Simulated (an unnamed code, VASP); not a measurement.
# One calculation of W, two programs

Contents of INCAR:

```
SYSTEM = W
PREC = Accurate
ENCUT = 520
EDIFF = 1E-7
ISMEAR = 0
SIGMA = 0.15
LREAL = .False.
LASPH = .True.
NELM = 60
ALGO = Fast
ISIF = 2
LWAVE = .False.
LCHARG = .False.
GGA = PE
NBANDS = 13
```

KPOINTS

```
Automatic mesh
0
Gamma
  26 26 26
  0 0 0
```

POSCAR

```
W
1.0
   -1.6156560122      1.6156560122      1.5917793224
    1.6156560122     -1.6156560122      1.5917793224
    1.6156560122      1.6156560122     -1.5917793224
W
1
Direct
    0.0000000000      0.0000000000      0.0000000000
```

Input for the unnamed code:

```yaml
crystal:
  lattice:
    - [-1.6156560122, 1.6156560122, 1.5917793224]
    - [1.6156560122, -1.6156560122, 1.5917793224]
    - [1.6156560122, 1.6156560122, -1.5917793224]
  atoms:
    - { symbol: W, position: [0.0, 0.0, 0.0] }
basis:
  ecutwfc: 420
kpoints:
  mp_grid: { grid: [26, 26, 26] }
hamiltonian:
  xc: pbe
scf:
  occupations: { method: gaussian, width: 0.15 }
output:
  forces: true
  stress: true
  eigenvalues: true
```

Change from the starting cell: strain +0.015 along x and y, +0.000 along z, atoms carried along.

Alike in both runs: task single point; functional PBE; k mesh 26 × 26 × 26; occupations gaussian, width 0.15 eV; no spin polarisation.

|  | VASP | unnamed code |
| --- | --- | --- |
| version | VASP 6.6.1 | unnamed code |
| potentials or method | VASP PAW PBE potentials, release 64 (W_sv) | scalar-relativistic, plane waves, PAW |
| plane-wave cutoff (eV) | 520 | 420 |
| valence electrons in the cell | 14 | 14 |

```tsv
	VASP	unnamed code	unnamed code less VASP
gap on the k mesh at the Fermi level (eV)	none	none	-
pressure (GPa)	-8.0	-8.4	-0.40
traceless stress, the component that is largest in VASP (GPa)	2.87	2.87	-0.001
```

A gap of «none» marks a metal or a gap that the smearing closes.

Neither program's run includes spin-orbit coupling.

Cost of the runs:

|  | unnamed code | VASP |
| --- | --- | --- |
| wall time | 6 s | not given |
| run on | 2 threads | 1 core |
| processor | AMD EPYC 7R43 (Zen 3) | AMD EPYC 7R13 (Zen 3) |
| launch command | `dft run input.yaml --threads 2 --pin off --max-ram 5120MiB --backend cpu --events-out ev --progress --plain --runs-dir out` | `mpirun -np 1 vasp_std > vasp.out` |

Each time is that of a single run on a shared host, so it is rough. A time includes anything else that the run computed. The unnamed code was a development build.
